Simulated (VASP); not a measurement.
# In2WSe3 (P-3m1) in VASP: single point with PBE

Aim: the single point of In2WSe3 with PBE.

All numbers are computed with VASP 6.6.1; they aren't measurements. Logs are shortened: lines on timing, memory, paths and dates and some standing lists are left out, and cuts for length are marked.

## (1) The cell of the first run

It takes space group P-3m1 (No. 164, trigonal). The conventional cell has a = 3.860 Å, b = 3.860 Å, c = 12.154 Å, α = 90.00°, β = 90.00°, γ = 120.00°. In (site symmetry 3m) has 6 Se at 2.90 to 2.91 Å and 6 In at 3.86 Å within 3.9 Å. Within 3.1 Å of W (site symmetry -3m) lie 2 Se at 2.36 Å. Se (site symmetry 3m) has 1 W at 2.36 Å and 3 In at 2.90 Å within 3.1 Å. Within 3.9 Å of Se (site symmetry -3m) lie 6 In at 2.91 Å and 8 Se at 3.72 to 3.86 Å.

The cell was generated, and may not be a known phase.

## (2) Single point, PBE

INCAR reads:

```
PREC     = Accurate       # precision mode
ENCUT    = 500            # plane-wave cutoff, eV
EDIFF    = 1E-6           # SCF threshold, eV
ISMEAR   = 0              # smearing method
SIGMA    = 0.15           # smearing width, eV
LREAL    = False          # projectors in reciprocal space
LASPH    = True           # aspherical terms in the spheres
NELM     = 120            # most SCF steps
ALGO     = Normal         # electronic algorithm
ISIF     = 2              # what is computed and relaxed
LWAVE    = False          # write WAVECAR
LCHARG   = True           # write CHGCAR
GGA      = PE             # functional
LELF     = True           # ELF
LVHAR    = True         
NBANDS   = 38             # bands
GGA_COMPAT= False
```

KPOINTS reads:

```
regular mesh
0
Gamma
  3 3 2
```

POSCAR reads:

```
In2WSe3
1.0
    3.8603601661      0.0000000000      0.0000000000
   -1.9301800831      3.3431699716      0.0000000000
    0.0000000000      0.0000000000     12.1544083290
In W Se
2 1 3
Direct
    0.3333333333      0.6666666667      0.6536445621
    0.6666666667      0.3333333333      0.3463554379
    0.0000000000      0.0000000000      0.0000000000
    0.0000000000      0.0000000000      0.8058031653
    0.0000000000      0.0000000000      0.1941968347
    0.0000000000      0.0000000000      0.5000000000
```

Potentials or basis: VASP PAW PBE potentials, release 64 (In_d, W_sv, Se).

Run with:

```bash
$ cat potpaw_PBE.64/In_d/POTCAR potpaw_PBE.64/W_sv/POTCAR potpaw_PBE.64/Se/POTCAR > POTCAR
$ mpirun -np 1 vasp_std > vasp.out
```

OUTCAR:

```text
PREC = Accurate
   ENCUT = 500
   EDIFF = 1E-6
   ISMEAR = 0
   LREAL = False
   LASPH = True
   NELM = 120
   ISIF = 2
   GGA = PE

 ion  position               nearest neighbor table
   1  0.333  0.667  0.654-   4 2.90   4 2.90   4 2.90   6 2.91   6 2.91   6 2.91
   2  0.667  0.333  0.346-   5 2.90   5 2.90   5 2.90   6 2.91   6 2.91   6 2.91
   3  0.000  0.000  0.000-   4 2.36   5 2.36
   4  0.000  0.000  0.806-   3 2.36   1 2.90   1 2.90   1 2.90
   5  0.000  0.000  0.194-   3 2.36   2 2.90   2 2.90   2 2.90
   6  0.000  0.000  0.500-   1 2.91   2 2.91   2 2.91   1 2.91   2 2.91   1 2.91

  LATTYP: Found a hexagonal cell.
 ALAT       =     3.8603601661
 C/A-ratio  =     3.1485166684

  Lattice vectors:

 A1 = (   3.8603601661,   0.0000000000,   0.0000000000)
 A2 = (  -1.9301800831,   3.3431699716,   0.0000000000)
 A3 = (   0.0000000000,   0.0000000000,  12.1544083290)

Analysis of symmetry for initial positions (statically):
=====================================================================
 Subroutine PRICEL returns:
 Original cell was already a primitive cell.

 Routine SETGRP: Setting up the symmetry group for a
 hexagonal supercell.

 Subroutine GETGRP returns: Found 12 space group operations
 (whereof 12 operations were pure point group operations)
 out of a pool of 24 trial point group operations.

The static configuration has the point symmetry D_3d.

Analysis of symmetry for dynamics (positions and initial velocities):
=====================================================================
 Subroutine PRICEL returns:
 Original cell was already a primitive cell.

 Routine SETGRP: Setting up the symmetry group for a
 hexagonal supercell.

 Subroutine GETGRP returns: Found 12 space group operations
 (whereof 12 operations were pure point group operations)
 out of a pool of 24 trial point group operations.

The dynamic configuration has the point symmetry D_3d.

 Subroutine INISYM returns: Found 12 space group operations
 (whereof 12 operations are pure point group operations),
 and found     1 'primitive' translations

----------------------------------------------------------------------------------------

                                     Primitive cell

  volume of cell :     156.8629

  direct lattice vectors                    reciprocal lattice vectors
     3.860360166  0.000000000  0.000000000     0.259043187  0.149558654  0.000000000
    -1.930180083  3.343169972  0.000000000     0.000000000  0.299117307  0.000000000
     0.000000000  0.000000000 12.154408329     0.000000000  0.000000000  0.082274675

  length of vectors
     3.860360166  3.860360166 12.154408329     0.299117307  0.299117307  0.082274675

  position of ions in fractional coordinates (direct lattice)
     0.333333333  0.666666667  0.653644562
     0.666666667  0.333333333  0.346355438
     0.000000000  0.000000000  0.000000000
     0.000000000  0.000000000  0.805803165
     0.000000000  0.000000000  0.194196835
     0.000000000  0.000000000  0.500000000

  ion indices of the primitive-cell ions
   primitive index   ion index
                 1           1
                 2           2
                 3           3
                 4           4
                 5           5
                 6           6

----------------------------------------------------------------------------------------

 KPOINTS: regular mesh

Automatic generation of k-mesh.
 Grid dimensions read from file:
 generate k-points for:    3    3    2

 Generating k-lattice:

  Cartesian coordinates                     Fractional coordinates (reciprocal lattice)
     0.086347729  0.049852885  0.000000000     0.333333333  0.000000000  0.000000000
     0.000000000  0.099705769  0.000000000     0.000000000  0.333333333  0.000000000
     0.000000000  0.000000000  0.041137338     0.000000000  0.000000000  0.500000000

  Length of vectors
     0.099705769  0.099705769  0.041137338

  Shift w.r.t. Gamma in fractional coordinates (k-lattice)
     0.000000000  0.000000000  0.000000000

 Subroutine IBZKPT returns following result:
 ===========================================

 Found      6 irreducible k-points:

 Following reciprocal coordinates:
            Coordinates               Weight
  0.000000  0.000000  0.000000      1.000000
  0.333333 -0.000000  0.000000      6.000000
  0.333333  0.333333  0.000000      2.000000
  0.000000  0.000000  0.500000      1.000000
  0.333333 -0.000000  0.500000      6.000000
  0.333333  0.333333  0.500000      2.000000
   k-points           NKPTS =      6   k-points in BZ     NKDIM =      6   number of bands    NBANDS=     38
   number of dos      NEDOS =    301   number of ions     NIONS =      6
   total plane-waves  NPLWV =  70560
   dimension x,y,z NGX =    28 NGY =   28 NGZ =   90
   dimension x,y,z NGXF=    56 NGYF=   56 NGZF=  180
   ions per type =               2   1   3
   NGX,Y,Z   is equivalent  to a cutoff of  12.06, 12.06, 12.31 a.u.
   NGXF,Y,Z  is equivalent  to a cutoff of  24.12, 24.12, 24.62 a.u.
 SYSTEM =  unknown system
   PREC   = accura    normal or accurate (medium, high low for compatibility)
   ISTART =      0    job   : 0-new  1-cont  2-samecut
   ICHARG =      2    charge: 1-file 2-atom 10-const
   ISPIN  =      1    spin polarized calculation?
   LNONCOLLINEAR =      F non collinear calculations
   LSORBIT =      F    spin-orbit coupling
   LASPH  =      T    aspherical Exc in radial PAW
   ENCUT  =  500.0 eV  36.75 Ry    6.06 a.u.   7.04  7.04 22.16*2*pi/ulx,y,z
   NELM   =    120;   NELMIN=  2; NELMDL= -5     # of ELM steps
   EDIFF  = 0.1E-05   stopping-criterion for ELM
   LREAL  =      F    real-space projection
   EDIFFG = 0.1E-04   stopping-criterion for IOM
   NSW    =      0    number of steps for IOM
   IBRION =     -1    ionic relax: 0-MD 1-quasi-New 2-CG
   NFREE  =      0    steps in history (QN), initial steepest desc. (CG)
   ISIF   =      2    stress and relaxation
   ISYM   =      2    0-nonsym 1-usesym 2-fastsym
   POTIM  = 0.5000    time-step for ionic-motion
   TEBEG  =    0.0;   TEEND  =   0.0 temperature during run
   PSTRESS=    0.0 pullay stress
   NELECT =      58.0000    total number of electrons
   NUPDOWN=      -1.0000    fix difference up-down
   EMIN   =  10.00;   EMAX   =-10.00  energy-range for DOS
   EFERMI =   0.00;   METHOD = LEGACY
   ISMEAR =     0;   SIGMA  =   0.15  broadening in eV -4-tet -1-fermi 0-gaus
   EFERMI_NEDOS =   21; number of points for ismear=-14 and -15
   IALGO  =     38    algorithm
   IMIX   =      4    mixing-type and parameters
     AMIX     =   0.40;   BMIX     =  1.00
     AMIX_MAG =   1.60;   BMIX_MAG =  1.00
  volume/ion in A,a.u.               =      26.14       176.43
  Fermi-wavevector in a.u.,A,eV,Ry     =   1.175017  2.220460 18.785085  1.380665
  Thomas-Fermi vector in A             =   2.311405
   LORBIT       =      0    0 simple, 1 ext, 2 COOP (PROOUT), +10 PAW based schemes
   GGA     = PE    functional components
   LHFCALC =     F    Hartree Fock is set to
   AEXX    =    0.0000 exact exchange contribution
   IVDW    =     0    specifies the selected vdW correction
   LEPSILON=     F    determine dielectric tensor
   LRPA    =     F    only Hartree local field effects (RPA)
 non-spin polarized calculation
 Gauss-broadening in eV      SIGMA  =   0.15
  energy-cutoff  :      500.00
  volume of cell :      156.86
 maximum number of plane-waves:      3993
   NGX = 15   NGY = 15   NGZ = 45

 number of electron      57.9999996 magnetization

 Free energy of the ion-electron system (eV)
  ---------------------------------------------------
  ext. energy  EPLUGINS =         0.00000000
  ---------------------------------------------------
  free energy    TOTEN  =       -26.08280875 eV

  energy without entropy =      -26.01168181  energy(sigma->0) =      -26.04724528

 E-fermi :   4.7284     XC(G=0):  -9.7256

 val. band max:        4.7172076952   @ k =   0.0000   0.0000   0.5000
 cond. band min:       4.7560071750   @ k =   0.3333   0.3333   0.5000
 fundamental gap:      0.0387994798
 Fermi energy:         4.7283879848

 k-point     1 :       0.0000    0.0000    0.0000
  band No.  band energies     occupation
      1     -69.7327      2.00000
      2     -33.8898      2.00000
      3     -33.8614      2.00000
      4     -33.8614      2.00000
      5      -9.6564      2.00000
      6      -9.6564      2.00000
[... 30 lines left out ...]
     37       9.7107      0.00000
     38      10.1234      0.00000

 k-point     2 :       0.3333   -0.0000    0.0000
  band No.  band energies     occupation
      1     -69.7323      2.00000
      2     -33.8876      2.00000
      3     -33.8806      2.00000
      4     -33.8665      2.00000
      5      -9.8351      2.00000
      6      -9.7544      2.00000
[... 30 lines left out ...]
     37       9.5357      0.00000
     38       9.7437      0.00000

 k-point     3 :       0.3333    0.3333    0.0000
  band No.  band energies     occupation
      1     -69.7321      2.00000
      2     -33.8866      2.00000
      3     -33.8796      2.00000
      4     -33.8796      2.00000
      5      -9.8865      2.00000
      6      -9.7525      2.00000
[... 30 lines left out ...]
     37      10.0065      0.00000
     38      10.0065      0.00000

 k-point     4 :       0.0000    0.0000    0.5000
  band No.  band energies     occupation
      1     -69.7327      2.00000
      2     -33.8898      2.00000
      3     -33.8614      2.00000
      4     -33.8614      2.00000
      5      -9.6564      2.00000
      6      -9.6564      2.00000
[... 30 lines left out ...]
     37      10.0353      0.00000
     38      10.6111      0.00000

 k-point     5 :       0.3333   -0.0000    0.5000
  band No.  band energies     occupation
      1     -69.7323      2.00000
      2     -33.8876      2.00000
      3     -33.8806      2.00000
      4     -33.8665      2.00000
      5      -9.8327      2.00000
      6      -9.7626      2.00000
[... 30 lines left out ...]
     37       9.2342      0.00000
     38       9.6437      0.00000

 k-point     6 :       0.3333    0.3333    0.5000
  band No.  band energies     occupation
      1     -69.7320      2.00000
      2     -33.8866      2.00000
      3     -33.8796      2.00000
      4     -33.8796      2.00000
      5      -9.8813      2.00000
      6      -9.7714      2.00000
[... 30 lines left out ...]
     37       9.3734      0.00000
     38       9.3734      0.00000

------------------------ aborting loop because EDIFF is reached ----------------------------------------

  FORCE on cell =-STRESS in cart. coord.  units (eV):
  Direction    XX          YY          ZZ          XY          YZ          ZX
  --------------------------------------------------------------------------------------
  -------------------------------------------------------------------------------------
  Total       -0.0586039     -0.0586039     -0.3317323      0.0000000     -0.0000000      0.0000000
  in kB       -0.5985727     -0.5985727     -3.3882717      0.0000000     -0.0000000      0.0000000
  external PRESSURE =      -1.5284724 kB  Pullay stress =       0.0000000 kB

 VOLUME and BASIS-vectors are now :
 -----------------------------------------------------------------------------
  energy-cutoff  :      500.00
  volume of cell :      156.86
      direct lattice vectors                 reciprocal lattice vectors
     3.860360166  0.000000000  0.000000000     0.259043187  0.149558654  0.000000000
    -1.930180083  3.343169972  0.000000000     0.000000000  0.299117307  0.000000000
     0.000000000  0.000000000 12.154408329     0.000000000  0.000000000  0.082274675

 POSITION                                       TOTAL-FORCE (eV/Angst)
 -----------------------------------------------------------------------------------
     -0.00000      2.22878      7.94466         0.000000     -0.000000     -0.038802
      1.93018      1.11439      4.20975        -0.000000      0.000000      0.038802
      0.00000      0.00000      0.00000         0.000000      0.000000     -0.000000
      0.00000      0.00000      9.79406         0.000000      0.000000     -0.034995
      0.00000      0.00000      2.36035        -0.000000     -0.000000      0.034995
      0.00000      0.00000      6.07720         0.000000      0.000000     -0.000000
 -----------------------------------------------------------------------------------
    total drift:                               -0.000000      0.000000     -0.000000

  FREE ENERGIE OF THE ION-ELECTRON SYSTEM (eV)
  ---------------------------------------------------
  free  energy   TOTEN  =       -26.0828087482 eV

  energy  without entropy=      -26.0116818090  energy(sigma->0) =      -26.04724528
```

It took 54 s on 1 thread of Intel Xeon 8481C, shared host; peak memory 0.26 GiB.

Results:

- Free energy: -26.0828 eV
- Pressure: -0.2 GPa
- Largest force: 0.039 eV/Å
- Band gap on the k mesh: zero (bands 29 and 30 overlap by 0.12 eV)

Forces on the atoms (eV/Å):
```
In   0.000  0.000 -0.039
In   0.000  0.000  0.039
W    0.000  0.000  0.000
Se   0.000  0.000 -0.035
Se   0.000  0.000  0.035
Se   0.000  0.000  0.000
```

Caveat: the k points lie up to 0.63 Å⁻¹ apart; spin-orbit coupling is left out, which moves the levels of the heavy elements.

The gap in the log of VASP goes by the Fermi energy; the results here count the filled bands.